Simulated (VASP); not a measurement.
# GaN in VASP: single point with PBEsol+D4

Aim: the single point of GaN with PBEsol+D4.

Everything below comes from runs of VASP 6.6.1. Logs are shortened: lines on timing, memory, paths and dates and some standing lists are left out, and cuts for length are marked.

## Step 1: The cell of the first run

The cell holds a slab with vacuum, 2 atoms: a = 3.178 Å, b = 3.178 Å, c = 21.400 Å, α = 90.00°, β = 90.00°, γ = 120.00°.

## Step 2: Single point, PBEsol+D4

Input file INCAR:

```
PREC = Accurate ; ENCUT = 520
EDIFF = 1E-6 ; ISMEAR = 0
SIGMA = 0.04 ; LREAL = F
LASPH = T ; NELM = 120
ALGO = Normal ; ISIF = 2
LWAVE = F ; LCHARG = F
LDIPOL = T ; IDIPOL = 3
DIPOL = 0.5 0.5 0.648 ; GGA = PS
IVDW = 13 ; NBANDS = 16
GGA_COMPAT = F ; NELMDL = -8
```

Input file KPOINTS:

```
Automatic mesh
0
Gamma
  12 12 1
```

Input file POSCAR:

```
GaN
1.0
    3.1776284406      0.0000000000      0.0000000000
   -1.5888142203      2.7519069533      0.0000000000
    0.0000000000      0.0000000000     21.4000000000
Ga N
1 1
Direct
    0.3333333333      0.6666666667      0.6472620741
    0.0000000000      0.0000000000      0.6482966525
```

Potentials or basis: VASP PAW PBE potentials, release 64 (Ga_d, N).

Run with:

```console
$ cat potpaw_PBE.64/Ga_d/POTCAR potpaw_PBE.64/N/POTCAR > POTCAR
$ mpirun -np 1 vasp_std > vasp.out
```

OUTCAR:

```text
PREC = Accurate
   ENCUT = 520
   EDIFF = 1E-6
   ISMEAR = 0
   LREAL = F
   LASPH = T
   NELM = 120
   ISIF = 2
   GGA = PS
   IVDW = 13
   NELMDL = -8

 ion  position               nearest neighbor table
   1  0.333  0.667  0.647-   2 1.83   2 1.83   2 1.83
   2  0.000  0.000  0.648-   1 1.83   1 1.83   1 1.83

  LATTYP: Found a hexagonal cell.
 ALAT       =     3.1776284406
 C/A-ratio  =     6.7345822207

  Lattice vectors:

 A1 = (   3.1776284406,   0.0000000000,   0.0000000000)
 A2 = (  -1.5888142203,   2.7519069533,   0.0000000000)
 A3 = (   0.0000000000,   0.0000000000,  21.4000000000)

Analysis of symmetry for initial positions (statically):
=====================================================================
 Subroutine PRICEL returns:
 Original cell was already a primitive cell.

 Routine SETGRP: Setting up the symmetry group for a
 hexagonal supercell.

 Subroutine GETGRP returns: Found  6 space group operations
 (whereof  6 operations were pure point group operations)
 out of a pool of 24 trial point group operations.

The static configuration has the point symmetry C_3v.

Analysis of symmetry for dynamics (positions and initial velocities):
=====================================================================
 Subroutine PRICEL returns:
 Original cell was already a primitive cell.

 Routine SETGRP: Setting up the symmetry group for a
 hexagonal supercell.

 Subroutine GETGRP returns: Found  6 space group operations
 (whereof  6 operations were pure point group operations)
 out of a pool of 24 trial point group operations.

The dynamic configuration has the point symmetry C_3v.

 Subroutine INISYM returns: Found  6 space group operations
 (whereof  6 operations are pure point group operations),
 and found     1 'primitive' translations

----------------------------------------------------------------------------------------

                                     Primitive cell

  volume of cell :     187.1331

  direct lattice vectors                    reciprocal lattice vectors
     3.177628441  0.000000000  0.000000000     0.314700104  0.181692190  0.000000000
    -1.588814220  2.751906953  0.000000000     0.000000000  0.363384379  0.000000000
     0.000000000  0.000000000 21.400000000     0.000000000  0.000000000  0.046728972

  length of vectors
     3.177628441  3.177628441 21.400000000     0.363384379  0.363384379  0.046728972

  position of ions in fractional coordinates (direct lattice)
     0.333333333  0.666666667  0.647262074
     0.000000000  0.000000000  0.648296653

  ion indices of the primitive-cell ions
   primitive index   ion index
                 1           1
                 2           2

----------------------------------------------------------------------------------------

 KPOINTS: Automatic mesh

Automatic generation of k-mesh.
 Grid dimensions read from file:
 generate k-points for:   12   12    1

 Generating k-lattice:

  Cartesian coordinates                     Fractional coordinates (reciprocal lattice)
     0.026225009  0.015141016  0.000000000     0.083333333 -0.000000000  0.000000000
     0.000000000  0.030282032  0.000000000     0.000000000  0.083333333  0.000000000
     0.000000000  0.000000000  0.046728972     0.000000000  0.000000000  1.000000000

  Length of vectors
     0.030282032  0.030282032  0.046728972

  Shift w.r.t. Gamma in fractional coordinates (k-lattice)
     0.000000000  0.000000000  0.000000000

 Subroutine IBZKPT returns following result:
 ===========================================

 Found     19 irreducible k-points:

 Following reciprocal coordinates:
            Coordinates               Weight
  0.000000  0.000000  0.000000      1.000000
  0.083333 -0.000000  0.000000      6.000000
  0.166667 -0.000000  0.000000      6.000000
  0.250000 -0.000000  0.000000      6.000000
  0.333333 -0.000000  0.000000      6.000000
  0.416667 -0.000000  0.000000      6.000000
[... 11 lines left out ...]
  0.333333  0.250000  0.000000     12.000000
  0.333333  0.333333  0.000000      2.000000
   k-points           NKPTS =     19   k-points in BZ     NKDIM =     19   number of bands    NBANDS=     16
   number of dos      NEDOS =    301   number of ions     NIONS =      2
   total plane-waves  NPLWV =  92160
   dimension x,y,z NGX =    24 NGY =   24 NGZ =  160
   dimension x,y,z NGXF=    48 NGYF=   48 NGZF=  320
   ions per type =               1   1
   NGX,Y,Z   is equivalent  to a cutoff of  12.56, 12.56, 12.43 a.u.
   NGXF,Y,Z  is equivalent  to a cutoff of  25.11, 25.11, 24.86 a.u.
 SYSTEM =  unknown system
   PREC   = accura    normal or accurate (medium, high low for compatibility)
   ISTART =      0    job   : 0-new  1-cont  2-samecut
   ICHARG =      2    charge: 1-file 2-atom 10-const
   ISPIN  =      1    spin polarized calculation?
   LNONCOLLINEAR =      F non collinear calculations
   LSORBIT =      F    spin-orbit coupling
   LASPH  =      T    aspherical Exc in radial PAW
   ENCUT  =  520.0 eV  38.22 Ry    6.18 a.u.   5.91  5.91 39.79*2*pi/ulx,y,z
   NELM   =    120;   NELMIN=  2; NELMDL= -8     # of ELM steps
   EDIFF  = 0.1E-05   stopping-criterion for ELM
   LREAL  =      F    real-space projection
   EDIFFG = 0.1E-04   stopping-criterion for IOM
   NSW    =      0    number of steps for IOM
   IBRION =     -1    ionic relax: 0-MD 1-quasi-New 2-CG
   NFREE  =      0    steps in history (QN), initial steepest desc. (CG)
   ISIF   =      2    stress and relaxation
   ISYM   =      2    0-nonsym 1-usesym 2-fastsym
   POTIM  = 0.5000    time-step for ionic-motion
   TEBEG  =    0.0;   TEEND  =   0.0 temperature during run
   PSTRESS=    0.0 pullay stress
   NELECT =      18.0000    total number of electrons
   NUPDOWN=      -1.0000    fix difference up-down
   EMIN   =  10.00;   EMAX   =-10.00  energy-range for DOS
   EFERMI =   0.00;   METHOD = LEGACY
   ISMEAR =     0;   SIGMA  =   0.04  broadening in eV -4-tet -1-fermi 0-gaus
   EFERMI_NEDOS =   21; number of points for ismear=-14 and -15
   IALGO  =     38    algorithm
   IMIX   =      4    mixing-type and parameters
     AMIX     =   0.40;   BMIX     =  1.00
     AMIX_MAG =   1.60;   BMIX_MAG =  1.00
  volume/ion in A,a.u.               =      93.57       631.42
  Fermi-wavevector in a.u.,A,eV,Ry     =   0.750094  1.417471  7.655187  0.562640
  Thomas-Fermi vector in A             =   1.846765
   LORBIT       =      0    0 simple, 1 ext, 2 COOP (PROOUT), +10 PAW based schemes
   GGA     = PS    functional components
   LHFCALC =     F    Hartree Fock is set to
   AEXX    =    0.0000 exact exchange contribution
   IVDW    =    13    specifies the selected vdW correction
   LEPSILON=     F    determine dielectric tensor
   LRPA    =     F    only Hartree local field effects (RPA)
 non-spin polarized calculation
 Gauss-broadening in eV      SIGMA  =   0.04
  energy-cutoff  :      520.00
  volume of cell :      187.13
 maximum number of plane-waves:      5073
 NGX is ok and might be reduce to    24
   NGX = 11   NGY = 11   NGZ = 79

 dipolmoment           0.000000      0.000000     -0.000000 electrons x Angstroem

 number of electron      18.0000000 magnetization

 dipolmoment           0.000000      0.000000      0.006418 electrons x Angstroem

 Free energy of the ion-electron system (eV)
  ---------------------------------------------------
  ext. energy  EPLUGINS =         0.00000000
  ---------------------------------------------------
  free energy    TOTEN  =       -12.25434177 eV

  energy without entropy =      -12.25434177  energy(sigma->0) =      -12.25434177

 E-fermi :  -3.9468     XC(G=0):  -2.0885

 val. band max:       -4.1433243684   @ k =   0.3333   0.3333   0.0000
 cond. band min:      -1.7798528822   @ k =   0.0000   0.0000   0.0000
 fundamental gap:      2.3634714862
 Fermi energy:        -3.9468295189

 k-point     1 :       0.0000    0.0000    0.0000
  band No.  band energies     occupation
      1     -19.5205      2.00000
      2     -17.4541      2.00000
      3     -17.4541      2.00000
      4     -17.1570      2.00000
      5     -17.1570      2.00000
      6     -16.4989      2.00000
[... 8 lines left out ...]
     15       2.9916      0.00000
     16       3.3481      0.00000

 k-point     2 :       0.0833   -0.0000    0.0000
  band No.  band energies     occupation
      1     -19.4628      2.00000
      2     -17.4567      2.00000
      3     -17.4326      2.00000
      4     -17.1666      2.00000
      5     -17.1583      2.00000
      6     -16.4637      2.00000
[... 8 lines left out ...]
     15       3.1488      0.00000
     16       3.4151      0.00000

 k-point     3 :       0.1667   -0.0000    0.0000
  band No.  band energies     occupation
      1     -19.3089      2.00000
      2     -17.4561      2.00000
      3     -17.3727      2.00000
      4     -17.1926      2.00000
      5     -17.1621      2.00000
      6     -16.3520      2.00000
[... 8 lines left out ...]
     15       3.5811      0.00000
     16       3.6138      0.00000

 k-point     4 :       0.2500   -0.0000    0.0000
  band No.  band energies     occupation
      1     -19.1134      2.00000
      2     -17.4366      2.00000
      3     -17.2886      2.00000
      4     -17.2271      2.00000
      5     -17.1671      2.00000
      6     -16.1454      2.00000
[... 8 lines left out ...]
     15       3.9511      0.00000
     16       4.1362      0.00000

 k-point     5 :       0.3333   -0.0000    0.0000
  band No.  band energies     occupation
      1     -18.9452      2.00000
      2     -17.3952      2.00000
      3     -17.2606      2.00000
      4     -17.2024      2.00000
      5     -17.1712      2.00000
      6     -15.8324      2.00000
[... 8 lines left out ...]
     15       4.5892      0.00000
     16       4.6786      0.00000

 k-point     6 :       0.4167   -0.0000    0.0000
  band No.  band energies     occupation
      1     -18.8450      2.00000
      2     -17.3535      2.00000
      3     -17.2844      2.00000
      4     -17.1772      2.00000
      5     -17.1343      2.00000
      6     -15.4823      2.00000
[... 8 lines left out ...]
     15       5.4506      0.00000
     16       5.5356      0.00000

 k-point     7 :       0.5000   -0.0000    0.0000
  band No.  band energies     occupation
      1     -18.8137      2.00000
      2     -17.3366      2.00000
      3     -17.2928      2.00000
      4     -17.1783      2.00000
      5     -17.1101      2.00000
      6     -15.3114      2.00000
[... 8 lines left out ...]
     15       6.1563      0.00000
     16       6.2910      0.00000

 k-point     8 :       0.0833    0.0833    0.0000
  band No.  band energies     occupation
      1     -19.3569      2.00000
      2     -17.4596      2.00000
      3     -17.3901      2.00000
      4     -17.1840      2.00000
      5     -17.1613      2.00000
      6     -16.3900      2.00000
[... 8 lines left out ...]
     15       3.4548      0.00000
     16       3.5444      0.00000

 k-point     9 :       0.1667    0.0833    0.0000
  band No.  band energies     occupation
      1     -19.1817      2.00000
      2     -17.4539      2.00000
      3     -17.3150      2.00000
      4     -17.2132      2.00000
      5     -17.1667      2.00000
      6     -16.2285      2.00000
[... 8 lines left out ...]
     15       3.8077      0.00000
     16       4.0136      0.00000
[... 77 lines left out ...]
 k-point    14 :       0.2500    0.1667    0.0000
  band No.  band energies     occupation
      1     -18.8798      2.00000
      2     -17.4197      2.00000
      3     -17.2621      2.00000
      4     -17.1867      2.00000
      5     -17.1658      2.00000
      6     -15.6577      2.00000
[... 8 lines left out ...]
     15       4.8376      0.00000
     16       4.9561      0.00000

 k-point    15 :       0.3333    0.1667    0.0000
  band No.  band energies     occupation
      1     -18.7927      2.00000
      2     -17.3880      2.00000
      3     -17.2785      2.00000
      4     -17.1929      2.00000
      5     -17.1266      2.00000
      6     -15.2988      2.00000
[... 8 lines left out ...]
     15       5.7171      0.00000
     16       5.7635      0.00000

 k-point    16 :       0.4167    0.1667    0.0000
  band No.  band energies     occupation
      1     -18.7645      2.00000
      2     -17.3732      2.00000
      3     -17.2844      2.00000
      4     -17.1956      2.00000
      5     -17.1141      2.00000
      6     -15.1314      2.00000
[... 8 lines left out ...]
     15       6.5499      0.00000
     16       6.6409      0.00000

 k-point    17 :       0.2500    0.2500    0.0000
  band No.  band energies     occupation
      1     -18.7854      2.00000
      2     -17.4064      2.00000
      3     -17.2724      2.00000
      4     -17.1991      2.00000
      5     -17.1307      2.00000
      6     -15.2949      2.00000
[... 8 lines left out ...]
     15       5.6064      0.00000
     16       5.6485      0.00000

 k-point    18 :       0.3333    0.2500    0.0000
  band No.  band energies     occupation
      1     -18.7356      2.00000
      2     -17.3928      2.00000
      3     -17.2766      2.00000
      4     -17.2084      2.00000
      5     -17.1182      2.00000
      6     -15.0242      2.00000
[... 8 lines left out ...]
     15       6.4707      0.00000
     16       6.5884      0.00000

 k-point    19 :       0.3333    0.3333    0.0000
  band No.  band energies     occupation
      1     -18.7145      2.00000
      2     -17.3945      2.00000
      3     -17.2737      2.00000
      4     -17.2162      2.00000
      5     -17.1182      2.00000
      6     -14.9115      2.00000
[... 8 lines left out ...]
     15       7.2916      0.00000
     16       7.6212      0.00000

------------------------ aborting loop because EDIFF is reached ----------------------------------------

 vacuum level on the upper side and lower side of the slab       (xc-potential included)         0.052        -0.078

  DFT-D4 for vdW energy calculation

  Edisp (eV):   -0.15170

  FORCE on cell =-STRESS in cart. coord.  units (eV):
  Direction    XX          YY          ZZ          XY          YZ          ZX
  --------------------------------------------------------------------------------------
  -------------------------------------------------------------------------------------
  Total      -0.12181    -0.12181    -0.01621    -0.00000     0.00000     0.00000
  in kB      -1.04292    -1.04292    -0.13882    -0.00000     0.00000     0.00000
  external pressure =       -0.74 kB  Pullay stress =        0.00 kB

 VOLUME and BASIS-vectors are now :
 -----------------------------------------------------------------------------
  energy-cutoff  :      520.00
  volume of cell :      187.13
      direct lattice vectors                 reciprocal lattice vectors
     3.177628441  0.000000000  0.000000000     0.314700104  0.181692190  0.000000000
    -1.588814220  2.751906953  0.000000000     0.000000000  0.363384379  0.000000000
     0.000000000  0.000000000 21.400000000     0.000000000  0.000000000  0.046728972

 POSITION                                       TOTAL-FORCE (eV/Angst)
 -----------------------------------------------------------------------------------
     -0.00000      1.83460     13.85141        -0.000000      0.000000      0.085108
      0.00000      0.00000     13.87355         0.000000     -0.000000     -0.085108
 -----------------------------------------------------------------------------------
    total drift:                               -0.000005      0.000004      0.000419

  FREE ENERGIE OF THE ION-ELECTRON SYSTEM (eV)
  ---------------------------------------------------
  free  energy   TOTEN  =       -12.4060432799 eV

  energy  without entropy=      -12.4060432799  energy(sigma->0) =      -12.40604328

 vacuum level on the upper side and lower side of the slab         1.305         1.172
```

It took 1.8 min on 1 thread of Intel Xeon 8259CL, shared host; peak memory 0.3 GiB.

Results:

* Free energy: -12.4060 eV
* Largest force: 0.085 eV/Å
* Band gap on the k mesh: 2.36 eV (least direct gap 2.60 eV)
* Dispersion energy per atom: -0.076 eV

Forces in eV/Å, atoms in the order of the input:
```
Ga   0.000  0.000  0.085
N    0.000  0.000 -0.085
```

Caveat: the PAW data sets were made with another functional, which shifts forces and pressure a little.
